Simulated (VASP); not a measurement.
# Be2ZnO3 (an interface model) in VASP: single point with PBEsol

Aim: the single point of Be2ZnO3 (an interface model) with PBEsol.

Everything below comes from runs of VASP 6.6.1. Logs are shortened: lines on timing, memory, paths and dates and some standing lists are left out, and cuts for length are marked.

## Step 1: The cell of the first run

The cell holds layers of an interface, 12 atoms: a = 2.693 Å, b = 2.693 Å, c = 14.706 Å, α = 90.00°, β = 90.00°, γ = 120.00°.

## Step 2: Single point, PBEsol

Input file INCAR:

```
ALGO = Normal ; EDIFF = 1E-6
ENCUT = 520 ; GGA = PS
GGA_COMPAT = False ; ISIF = 2
ISMEAR = -1 ; LASPH = True
LCHARG = True ; LELF = True
LREAL = False ; LVHAR = True
LWAVE = False ; NBANDS = 46
NELM = 120 ; PREC = Accurate
SIGMA = 0.05
```

Input file KPOINTS:

```
k-points
0
Gamma
  6 6 1
```

Input file POSCAR:

```
Be2ZnO3
1.0
    2.6928475517      0.0000000000      0.0000000000
   -1.3464237758      2.3320743883      0.0000000000
    0.0000000000      0.0000000000     14.7060180496
Zn Be O
2 4 6
Direct
    0.6666670000      0.3333330000      0.2179180000
    0.3333330000      0.6666670000      0.4201020000
    0.6666670000      0.3333330000      0.5900470000
    0.6666670000      0.3333330000      0.8884720000
    0.3333330000      0.6666670000      0.7393420000
    0.3333330000      0.6666670000      0.0372110000
    0.3333330000      0.6666670000      0.1455540000
    0.3333330000      0.6666670000      0.5516280000
    0.3333330000      0.6666670000      0.8487140000
    0.6666670000      0.3333330000      0.3470860000
    0.6666670000      0.3333330000      0.6996530000
    0.6666670000      0.3333330000      0.9978520000
```

Potentials or basis: VASP PAW PBE potentials, release 64 (Zn, Be, O).

On the command line:

```bash
$ cat potpaw_PBE.64/Zn/POTCAR potpaw_PBE.64/Be/POTCAR potpaw_PBE.64/O/POTCAR > POTCAR
$ mpirun -np 1 vasp_std > vasp.out
```

OUTCAR:

```text
EDIFF = 1E-6
   ENCUT = 520
   GGA = PS
   ISIF = 2
   ISMEAR = -1
   LASPH = True
   LREAL = False
   NELM = 120
   PREC = Accurate

 ion  position               nearest neighbor table
   1  0.667  0.333  0.218-   7 1.88   7 1.88   7 1.88  10 1.90
   2  0.333  0.667  0.420-  10 1.89  10 1.89  10 1.89   8 1.93
   3  0.667  0.333  0.590-  11 1.61   8 1.65   8 1.65   8 1.65
   4  0.667  0.333  0.888-  12 1.61   9 1.66   9 1.66   9 1.66
   5  0.333  0.667  0.739-   9 1.61  11 1.66  11 1.66  11 1.66
   6  0.333  0.667  0.037-   7 1.59  12 1.66  12 1.66  12 1.66
   7  0.333  0.667  0.146-   6 1.59   1 1.88   1 1.88   1 1.88
   8  0.333  0.667  0.552-   3 1.65   3 1.65   3 1.65   2 1.93
   9  0.333  0.667  0.849-   5 1.61   4 1.66   4 1.66   4 1.66
  10  0.667  0.333  0.347-   2 1.89   2 1.89   2 1.89   1 1.90
  11  0.667  0.333  0.700-   3 1.61   5 1.66   5 1.66   5 1.66
  12  0.667  0.333  0.998-   4 1.61   6 1.66   6 1.66   6 1.66

  LATTYP: Found a hexagonal cell.
 ALAT       =     2.6928475517
 C/A-ratio  =     5.4611402121

  Lattice vectors:

 A1 = (   2.6928475517,   0.0000000000,   0.0000000000)
 A2 = (  -1.3464237758,   2.3320743883,   0.0000000000)
 A3 = (   0.0000000000,   0.0000000000,  14.7060180496)

Analysis of symmetry for initial positions (statically):
=====================================================================
 Subroutine PRICEL returns:
 Original cell was already a primitive cell.

 Routine SETGRP: Setting up the symmetry group for a
 hexagonal supercell.

 Subroutine GETGRP returns: Found  6 space group operations
 (whereof  6 operations were pure point group operations)
 out of a pool of 24 trial point group operations.

The static configuration has the point symmetry C_3v.

Analysis of symmetry for dynamics (positions and initial velocities):
=====================================================================
 Subroutine PRICEL returns:
 Original cell was already a primitive cell.

 Routine SETGRP: Setting up the symmetry group for a
 hexagonal supercell.

 Subroutine GETGRP returns: Found  6 space group operations
 (whereof  6 operations were pure point group operations)
 out of a pool of 24 trial point group operations.

The dynamic configuration has the point symmetry C_3v.

 Subroutine INISYM returns: Found  6 space group operations
[... 106 lines left out ...]
   ISYM   =      2    0-nonsym 1-usesym 2-fastsym
   POTIM  = 0.5000    time-step for ionic-motion
   TEBEG  =    0.0;   TEEND  =   0.0 temperature during run
   PSTRESS=    0.0 pullay stress
   NELECT =      68.0000    total number of electrons
   NUPDOWN=      -1.0000    fix difference up-down
   EMIN   =  10.00;   EMAX   =-10.00  energy-range for DOS
   EFERMI =   0.00;   METHOD = LEGACY
   ISMEAR =    -1;   SIGMA  =   0.05  broadening in eV -4-tet -1-fermi 0-gaus
   EFERMI_NEDOS =   21; number of points for ismear=-14 and -15
   IALGO  =     38    algorithm
   IMIX   =      4    mixing-type and parameters
     AMIX     =   0.40;   BMIX     =  1.00
     AMIX_MAG =   1.60;   BMIX_MAG =  1.00
  volume/ion in A,a.u.               =       7.70        51.94
  Fermi-wavevector in a.u.,A,eV,Ry     =   1.478296  2.793574 29.733612  2.185359
  Thomas-Fermi vector in A             =   2.592594
   LORBIT       =      0    0 simple, 1 ext, 2 COOP (PROOUT), +10 PAW based schemes
   GGA     = PS    functional components
   LHFCALC =     F    Hartree Fock is set to
   AEXX    =    0.0000 exact exchange contribution
   IVDW    =     0    specifies the selected vdW correction
   LEPSILON=     F    determine dielectric tensor
   LRPA    =     F    only Hartree local field effects (RPA)
 non-spin polarized calculation
  energy-cutoff  :      520.00
  volume of cell :       92.35
 maximum number of plane-waves:      2523
 NGX is ok and might be reduce to    20
   NGX =  9   NGY =  9   NGZ = 55

 number of electron      67.9999981 magnetization

 Free energy of the ion-electron system (eV)
  ---------------------------------------------------
  ext. energy  EPLUGINS =         0.00000000
  ---------------------------------------------------
  free energy    TOTEN  =       -76.34227908 eV

  energy without entropy =      -76.34098457  energy(sigma->0) =      -76.34163183

 E-fermi :   5.3497     XC(G=0): -11.9892

 val. band max:        5.1660874677   @ k =   0.0000   0.0000   0.0000
 cond. band min:       5.4941171769   @ k =   0.0000   0.0000   0.0000
 fundamental gap:      0.3280297092
 Fermi energy:         5.3497202835

 k-point     1 :       0.0000    0.0000    0.0000
  band No.  band energies     occupation
      1     -16.3699      2.00000
      2     -15.5268      2.00000
      3     -15.1920      2.00000
      4     -14.8040      2.00000
      5     -14.2944      2.00000
      6     -13.5976      2.00000
[... 332 lines left out ...]
     45      15.8793      0.00000
     46      16.0443      0.00000

------------------------ aborting loop because EDIFF is reached ----------------------------------------

  FORCE on cell =-STRESS in cart. coord.  units (eV):
  Direction    XX          YY          ZZ          XY          YZ          ZX
  --------------------------------------------------------------------------------------
  -------------------------------------------------------------------------------------
  Total       13.5143567     13.5143567      0.8937226      0.0000000      0.0000000      0.0000000
  in kB      234.4534882    234.4534882     15.5047247      0.0000000      0.0000000      0.0000000
  external PRESSURE =     161.4705670 kB  Pullay stress =       0.0000000 kB

 VOLUME and BASIS-vectors are now :
 -----------------------------------------------------------------------------
  energy-cutoff  :      520.00
  volume of cell :       92.35
      direct lattice vectors                 reciprocal lattice vectors
     2.692847552  0.000000000  0.000000000     0.371354108  0.214401394  0.000000000
    -1.346423776  2.332074388  0.000000000     0.000000000  0.428802788  0.000000000
     0.000000000  0.000000000 14.706018050     0.000000000  0.000000000  0.067999373

 POSITION                                       TOTAL-FORCE (eV/Angst)
 -----------------------------------------------------------------------------------
      1.34643      0.77736      3.20471        -0.000000      0.000000      0.105528
     -0.00000      1.55472      6.17803        -0.000000     -0.000000      0.093000
      1.34643      0.77736      8.67724         0.000000     -0.000000      0.003268
      1.34643      0.77736     13.06589        -0.000000     -0.000000      0.008105
     -0.00000      1.55472     10.87278        -0.000000     -0.000000      0.008369
     -0.00000      1.55472      0.54723        -0.000000     -0.000000      0.017173
     -0.00000      1.55472      2.14052        -0.000000      0.000000     -0.141277
     -0.00000      1.55472      8.11225         0.000000     -0.000000      0.033787
     -0.00000      1.55472     12.48120        -0.000000      0.000000     -0.008360
      1.34643      0.77736      5.10425        -0.000000      0.000000     -0.104487
      1.34643      0.77736     10.28911         0.000000      0.000000     -0.006366
      1.34643      0.77736     14.67443         0.000000     -0.000000     -0.008740
 -----------------------------------------------------------------------------------
    total drift:                               -0.000005      0.000005     -0.000688

  FREE ENERGIE OF THE ION-ELECTRON SYSTEM (eV)
  ---------------------------------------------------
  free  energy   TOTEN  =       -76.3422790838 eV

  energy  without entropy=      -76.3409845720  energy(sigma->0) =      -76.34163183
```

Run time: 50 s. Hardware: 1 thread of Intel Xeon Platinum 8375C at 2.90GHz (Ice Lake), shared host; peak memory 0.2 GiB.

Results:

| Property | Result |
| --- | --- |
| Free energy | -76.3423 eV |
| Pressure | 16.1 GPa |
| Largest force | 0.141 eV/Å |
| Band gap on the k mesh | 0.33 eV, direct |

Forces in eV/Å, atoms in the order of the input:
```
Zn   0.000  0.000  0.106
Zn   0.000  0.000  0.093
Be   0.000  0.000  0.003
Be   0.000  0.000  0.008
Be   0.000  0.000  0.008
Be   0.000  0.000  0.017
O    0.000  0.000 -0.141
O    0.000  0.000  0.034
O    0.000  0.000 -0.008
O    0.000  0.000 -0.104
O    0.000  0.000 -0.006
O    0.000  0.000 -0.009
```

Stress tensor (GPa, compression positive):
```
23.45  0.00  0.00
 0.00 23.45  0.00
 0.00  0.00  1.55
```

Caveat: the k points lie up to 0.45 Å⁻¹ apart; the PAW data sets were made with another functional, which shifts forces and pressure a little.
